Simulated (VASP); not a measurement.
A run of VASP 6.6.1 is set up as follows.

File POSCAR:

```
PbSe
1.0
    0.0000000000      3.0574840155      3.0574840155
    3.0574840155      0.0000000000      3.0574840155
    3.0574840155      3.0574840155      0.0000000000
Pb Se
1 1
Direct
    0.0000000000      0.0000000000      0.0000000000
    0.5000000000      0.5000000000      0.5000000000
```

The input INCAR.step1:

```
SYSTEM = PbSe
PREC = Accurate
ENCUT = 550
ISMEAR = 0
SIGMA = 0.01
LREAL = .False.
LASPH = .True.
NELM = 120
NBANDS = 17
GGA = PE
ALGO = Normal
EDIFF = 1E-5
LWAVE = .True.
LCHARG = .False.
GGA_COMPAT = .False.
```

File INCAR.step2:

```
SYSTEM = PbSe
PREC = Accurate
ENCUT = 550
EDIFF = 1E-6
ISMEAR = 0
SIGMA = 0.01
LREAL = .False.
LASPH = .True.
NELM = 120
ALGO = Normal
ISIF = 2
LWAVE = .False.
LCHARG = .False.
METAGGA = R2SCAN
LMIXTAU = .True.
NBANDS = 17
ISTART = 1
GGA_COMPAT = .False.
```

File KPOINTS:

```
regular mesh
0
Gamma
  6 6 6
  0 0 0
```

Potentials or basis: VASP PAW PBE potentials, release 64 (Pb_d, Se).

Run with:

```bash
$ cat potpaw_PBE.64/Pb_d/POTCAR potpaw_PBE.64/Se/POTCAR > POTCAR
$ cp INCAR.step1 INCAR
$ mpirun -np 1 vasp_std > vasp.out
$ cp INCAR.step2 INCAR
$ mpirun -np 1 vasp_std > vasp.out
```

Estimate the pressure.

1.7 GPa.

What does it give for the band gap on the k mesh?

0.57 eV.

Caveat: the PAW data sets were made with another functional, which shifts forces and pressure a little; spin-orbit coupling is left out, which moves the levels of the heavy elements. A k mesh can miss the band edges.

Cost: the r2SCAN single point behind this (2 atoms in its input) took 2.4 min on one MPI rank of Intel Xeon 8259CL. The host was shared, so the time is rough.
